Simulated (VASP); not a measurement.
# TiCo (Pm-3m) in VASP: a series of runs

The runs below take TiCo through single point, relaxation of cell and atoms, with PBEsol.

All numbers are computed with VASP 6.6.1; they aren't measurements. Logs are shortened: lines on timing, memory, paths and dates and some standing lists are left out, and cuts for length are marked.

### Step 1. The cell of the first run

It takes space group Pm-3m (No. 221, cubic). Conventional cell: a = 2.939 Å, b = 2.939 Å, c = 2.939 Å, α = 90.00°, β = 90.00°, γ = 90.00°. Within 3.4 Å of Ti (site symmetry m-3m) lie 8 Co at 2.54 Å and 6 Ti at 2.94 Å. Within 3.4 Å of Co (site symmetry m-3m) lie 8 Ti at 2.54 Å and 6 Co at 2.94 Å.

### Step 2. Single point, PBEsol, collinear spin, ferromagnetic start

File INCAR:

```
SYSTEM = TiCo
  PREC = Accurate
  ENCUT = 520
  EDIFF = 1E-6
  ISMEAR = 0
  SIGMA = 0.1
  LREAL = .False.
  LASPH = .True.
  NELM = 150
  ALGO = Fast
  ISIF = 2
  LWAVE = .False.
  LCHARG = .False.
  ISPIN = 2
  MAGMOM = 0 0.27
  LORBIT = 11
  LMAXMIX = 4
  GGA = PS
  NBANDS = 22
```

File KPOINTS:

```
Automatic mesh
0
Gamma
  14 14 14
  0 0 0
```

File POSCAR:

```
TiCo
1.0
    2.9385037636      0.0000000000      0.0000000000
    0.0000000000      2.9385037636      0.0000000000
    0.0000000000      0.0000000000      2.9385037636
Ti Co
1 1
Direct
    0.0000000000      0.0000000000      0.0000000000
    0.5000000000      0.5000000000      0.5000000000
```

Potentials or basis: VASP PAW PBE potentials, release 64 (Ti_sv, Co).

Started as:

```
$ cat potpaw_PBE.64/Ti_sv/POTCAR potpaw_PBE.64/Co/POTCAR > POTCAR
$ mpirun -np 1 vasp_std > vasp.out
```

OUTCAR:

```text
SYSTEM = TiCo
   PREC = Accurate
   ENCUT = 520
   EDIFF = 1E-6
   ISMEAR = 0
   LREAL = .False.
   LASPH = .True.
   NELM = 150
   ISIF = 2
   ISPIN = 2
   LORBIT = 11
   GGA = PS

 ion  position               nearest neighbor table
   1  0.000  0.000  0.000-   2 2.54   2 2.54   2 2.54   2 2.54   2 2.54   2 2.54   2 2.54   2 2.54

   2  0.500  0.500  0.500-   1 2.54   1 2.54   1 2.54   1 2.54   1 2.54   1 2.54   1 2.54   1 2.54

  LATTYP: Found a simple cubic cell.
 ALAT       =     2.9385037636

  Lattice vectors:

 A1 = (   2.9385037636,   0.0000000000,   0.0000000000)
 A2 = (   0.0000000000,   2.9385037636,   0.0000000000)
 A3 = (   0.0000000000,   0.0000000000,   2.9385037636)

Analysis of symmetry for initial positions (statically):
=====================================================================
 Subroutine PRICEL returns:
 Original cell was already a primitive cell.

 Routine SETGRP: Setting up the symmetry group for a
 simple cubic supercell.

 Subroutine GETGRP returns: Found 48 space group operations
 (whereof 48 operations were pure point group operations)
 out of a pool of 48 trial point group operations.

The static configuration has the point symmetry O_h .

Analysis of symmetry for dynamics (positions and initial velocities):
=====================================================================
 Subroutine PRICEL returns:
 Original cell was already a primitive cell.

 Routine SETGRP: Setting up the symmetry group for a
 simple cubic supercell.

 Subroutine GETGRP returns: Found 48 space group operations
 (whereof 48 operations were pure point group operations)
 out of a pool of 48 trial point group operations.

The dynamic configuration has the point symmetry O_h .

Analysis of structural, dynamic, and magnetic symmetry:
=====================================================================
 Subroutine PRICEL returns:
 Original cell was already a primitive cell.

 Routine SETGRP: Setting up the symmetry group for a
 simple cubic supercell.

 Subroutine GETGRP returns: Found 48 space group operations
 (whereof 48 operations were pure point group operations)
 out of a pool of 48 trial point group operations.

The overall configuration has the point symmetry O_h .

 Subroutine INISYM returns: Found 48 space group operations
 (whereof 48 operations are pure point group operations),
 and found     1 'primitive' translations

[... 117 lines left out ...]
  Thomas-Fermi vector in A             =   2.643614
   LORBIT       =     11    0 simple, 1 ext, 2 COOP (PROOUT), +10 PAW based schemes
   GGA     = PS    functional components
   LHFCALC =     F    Hartree Fock is set to
   AEXX    =    0.0000 exact exchange contribution
   IVDW    =     0    specifies the selected vdW correction
   LEPSILON=     F    determine dielectric tensor
   LRPA    =     F    only Hartree local field effects (RPA)
 spin polarized calculation
 RMM-DIIS sequential band-by-band and
 Gauss-broadening in eV      SIGMA  =   0.10
  energy-cutoff  :      520.00
  volume of cell :       25.37
 maximum number of plane-waves:       707
 NGX is ok and might be reduce to    24

 number of electron      21.0000006 magnetization       0.5769197

 Free energy of the ion-electron system (eV)
  ---------------------------------------------------
  ext. energy  EPLUGINS =         0.00000000
  ---------------------------------------------------
  free energy    TOTEN  =       -16.90671196 eV

  energy without entropy =      -16.89502563  energy(sigma->0) =      -16.90086879

 E-fermi :  10.4188     XC(G=0): -12.9945

 val. band max:       10.4152079030   @ k =   0.5000   0.4286   0.3571
 cond. band min:      10.4214703183   @ k =   0.3571   0.1429   0.0714
 fundamental gap:      0.0062624152
 Fermi energy:        10.4187613250

 spin component 1

 k-point     1 :       0.0000    0.0000    0.0000
  band No.  band energies     occupation
      1     -46.4587      1.00000
      2     -22.6347      1.00000
      3     -22.6347      1.00000
      4     -22.6347      1.00000
      5       2.5021      1.00000
      6       6.1421      1.00000
[... 589 lines left out ...]
     21      28.9210      0.00000
     22      30.6546      0.00000

 [... further k-points ...]

 spin component 2

 k-point     1 :       0.0000    0.0000    0.0000
  band No.  band energies     occupation
      1     -46.4566      1.00000
      2     -22.6332      1.00000
      3     -22.6332      1.00000
      4     -22.6332      1.00000
      5       2.5209      1.00000
      6       6.5376      1.00000
[... 589 lines left out ...]
     21      28.8912      0.00000
     22      30.7179      0.00000

 [... further k-points ...]

------------------------ aborting loop because EDIFF is reached ----------------------------------------

  FORCE on cell =-STRESS in cart. coord.  units (eV):
  Direction    XX          YY          ZZ          XY          YZ          ZX
  --------------------------------------------------------------------------------------
  -------------------------------------------------------------------------------------
  Total       -0.0973068     -0.0973068     -0.0973068      0.0000000      0.0000000     -0.0000000
  in kB       -6.1443389     -6.1443389     -6.1443389      0.0000000      0.0000000     -0.0000000
  external PRESSURE =      -6.1443389 kB  Pullay stress =       0.0000000 kB

 VOLUME and BASIS-vectors are now :
 -----------------------------------------------------------------------------
  energy-cutoff  :      520.00
  volume of cell :       25.37
      direct lattice vectors                 reciprocal lattice vectors
     2.938503764  0.000000000  0.000000000     0.340309246  0.000000000  0.000000000
     0.000000000  2.938503764  0.000000000     0.000000000  0.340309246  0.000000000
     0.000000000  0.000000000  2.938503764     0.000000000  0.000000000  0.340309246

 POSITION                                       TOTAL-FORCE (eV/Angst)
 -----------------------------------------------------------------------------------
      0.00000      0.00000      0.00000         0.000000      0.000000      0.000000
      1.46925      1.46925      1.46925         0.000000      0.000000      0.000000
 -----------------------------------------------------------------------------------
    total drift:                                0.000000      0.000000     -0.000000

  FREE ENERGIE OF THE ION-ELECTRON SYSTEM (eV)
  ---------------------------------------------------
  free  energy   TOTEN  =       -16.9067119552 eV

  energy  without entropy=      -16.8950256259  energy(sigma->0) =      -16.90086879

 total charge

# of ion       s       p       d       tot
------------------------------------------
    1        2.260   6.197   1.901  10.358
    2        0.542   0.481   7.356   8.378
--------------------------------------------------
tot          2.802   6.678   9.256  18.736

 magnetization (x)

# of ion       s       p       d       tot
------------------------------------------
    1       -0.002  -0.007  -0.000  -0.009
    2        0.022  -0.002   0.588   0.608
--------------------------------------------------
tot          0.020  -0.009   0.588   0.599
```

OSZICAR:

```text
N       E                     dE             d eps       ncg     rms          rms(c)
DAV:   1     0.165111022215E+03    0.16511E+03   -0.95231E+03 10712   0.121E+03
DAV:   2    -0.886257953103E+01   -0.17397E+03   -0.16538E+03 10830   0.306E+02
DAV:   3    -0.191687321084E+02   -0.10306E+02   -0.10126E+02 13052   0.791E+01
[... 11 lines left out ...]
RMM:  15    -0.169066348627E+02   -0.65019E-03   -0.23955E-03 15782   0.309E-01    0.116E-01
RMM:  16    -0.169067055548E+02   -0.70692E-04   -0.13196E-04 15072   0.817E-02    0.646E-02
RMM:  17    -0.169066943224E+02    0.11232E-04   -0.50528E-05 15824   0.447E-02    0.249E-02
RMM:  18    -0.169067082924E+02   -0.13970E-04   -0.14823E-05 14450   0.233E-02    0.142E-02
RMM:  19    -0.169067113677E+02   -0.30753E-05   -0.70791E-06 12978   0.147E-02    0.527E-03
RMM:  20    -0.169067119552E+02   -0.58747E-06   -0.33728E-06 11030   0.988E-03
   1 F= -.16906712E+02 E0= -.16900869E+02  d E =-.116863E-01  mag=     0.5777
```

It took 57 s on 1 thread of Intel Xeon 6975P-C (Granite Rapids), shared host; peak memory 0.23 GiB.

What came out:

```
Free energy                                           : -16.9067 eV
Pressure                                              : -0.6 GPa
Net moment                                            : 0.58 μB per cell
Site moments                                          : Ti -0.01; Co +0.61 μB
Valence electrons inside the program's atomic spheres : Ti 10.36; Co 8.38
```

Levels at points of the mesh, in eV from the Fermi level:
Spin up:
```tsv
k point	band 7	band 8	band 9	band 10	band 11	band 12	band 13	band 14	band 15	band 16
(0.00, 0.00, 0.00)	-4.28	-1.80	-1.80	-1.80	0.60	0.60	2.85	2.85	2.85	9.24
(0.50, 0.00, 0.00)	-2.97	-1.90	-1.90	-1.39	-0.86	-0.29	0.65	0.65	2.34	4.10
(0.50, 0.50, 0.00)	-2.76	-2.76	-1.18	-0.55	0.68	0.68	1.20	2.65	2.65	3.27
(0.50, 0.50, 0.50)	-2.78	-2.26	-2.26	-2.26	-1.15	-1.15	3.35	3.35	7.32	8.70
```
Spin down:
```
           k point  band 7  band 8  band 9  band 10  band 11  band 12  band 13  band 14
(0.00, 0.00, 0.00)   -3.88   -1.42   -1.42    -1.42     0.96     0.96     2.93     2.93
(0.50, 0.00, 0.00)   -2.24   -1.49   -1.49    -0.96    -0.91     0.43     0.67     0.67
(0.50, 0.50, 0.00)   -2.46   -2.46   -0.27     0.11     0.69     0.69     1.33     2.79
(0.50, 0.50, 0.50)   -2.44   -2.24   -2.24    -2.24    -0.24    -0.24     3.32     3.32
```

Caveat: the PAW data sets were made with another functional, which shifts forces and pressure a little.

### Step 3. Relaxation of cell and atoms, PBEsol, collinear spin, ferromagnetic start

This run uses another cell than the first one, of 12.63 Å³/atom.

File INCAR:

```
SYSTEM = TiCo
PREC = Accurate
ENCUT = 600
EDIFF = 1E-6
ISMEAR = 0
SIGMA = 0.1
LREAL = .FALSE.
LASPH = .TRUE.
NELM = 150
ALGO = Fast
ISIF = 3
LWAVE = .FALSE.
LCHARG = .FALSE.
ISPIN = 2
MAGMOM = 0 0.27
LORBIT = 11
LMAXMIX = 4
GGA = PS
IBRION = 2
NSW = 100
EDIFFG = -0.005
```

File KPOINTS:

```
regular mesh
0
G
  14 14 14
  0 0 0
```

File POSCAR:

```
TiCo
1.0
    2.9337615303      0.0000000000      0.0000000000
    0.0000000000      2.9337615303      0.0000000000
    0.0000000000      0.0000000000      2.9337615303
Ti Co
1 1
Direct
    0.0000000000      0.0000000000      0.0000000000
    0.5000000000      0.5000000000      0.5000000000
```

Potentials or basis: VASP PAW PBE potentials, release 64 (Ti_sv, Co).

Started as:

```
$ cat potpaw_PBE.64/Ti_sv/POTCAR potpaw_PBE.64/Co/POTCAR > POTCAR
$ mpirun -np 1 vasp_std > vasp.out
```

It took 2 min on 1 thread of Intel Xeon 6975P-C (Granite Rapids), shared host; peak memory 0.23 GiB.

It converged, with:

```yaml
Free_energy: -16.9066 eV
Relaxed_volume: 12.63 Å³/atom
Relaxed_cell: a = 2.934 Å, b = 2.934 Å, c = 2.934 Å, α = 90.00°, β = 90.00°, γ = 90.00°
Space_group_after_relaxing_to_0.1_Å: Pm-3m (No. 221)
Energy_gained_by_relaxing: 0.0 meV/atom
Ionic_steps: 5
Pressure_after_relaxing: 0.0 GPa
Net_moment: 0.56 μB per cell
Site_moments: Ti -0.01; Co +0.59 μB
Valence_electrons_inside_the_program's_atomic_spheres: Ti 10.37; Co 8.39
```

Final structure:
```yaml
crystal:
  lattice:
    - [2.93420, 0.00000, 0.00000]
    - [0.00000, 2.93420, 0.00000]
    - [0.00000, 0.00000, 2.93420]
  atoms:
    - { symbol: Ti, position: [0.00000, 0.00000, 0.00000] }
    - { symbol: Co, position: [0.50000, 0.50000, 0.50000] }
```

Levels at points of the mesh, in eV from the Fermi level:
Spin up:
| k point | band 8 | band 9 | band 10 | band 11 | band 12 | band 13 | band 14 |
| --- | --- | --- | --- | --- | --- | --- | --- |
| (0.00, 0.00, 0.00) | -1.81 | -1.81 | -1.81 | 0.61 | 0.61 | 2.87 | 2.87 |
| (0.50, 0.00, 0.00) | -1.90 | -1.90 | -1.39 | -0.87 | -0.28 | 0.65 | 0.65 |
| (0.50, 0.50, 0.00) | -2.77 | -1.17 | -0.54 | 0.69 | 0.69 | 1.20 | 2.67 |
| (0.50, 0.50, 0.50) | -2.27 | -2.27 | -2.27 | -1.14 | -1.14 | 3.37 | 3.37 |
Spin down:
```tsv
k point	band 7	band 8	band 9	band 10	band 11	band 12	band 13	band 14
(0.00, 0.00, 0.00)	-3.91	-1.43	-1.43	-1.43	0.96	0.96	2.94	2.94
(0.50, 0.00, 0.00)	-2.26	-1.50	-1.50	-0.96	-0.92	0.43	0.67	0.67
(0.50, 0.50, 0.00)	-2.48	-2.48	-0.28	0.11	0.70	0.70	1.33	2.81
(0.50, 0.50, 0.50)	-2.45	-2.26	-2.26	-2.26	-0.25	-0.25	3.34	3.34
```

Caveat: the PAW data sets were made with another functional, which shifts forces and pressure a little.
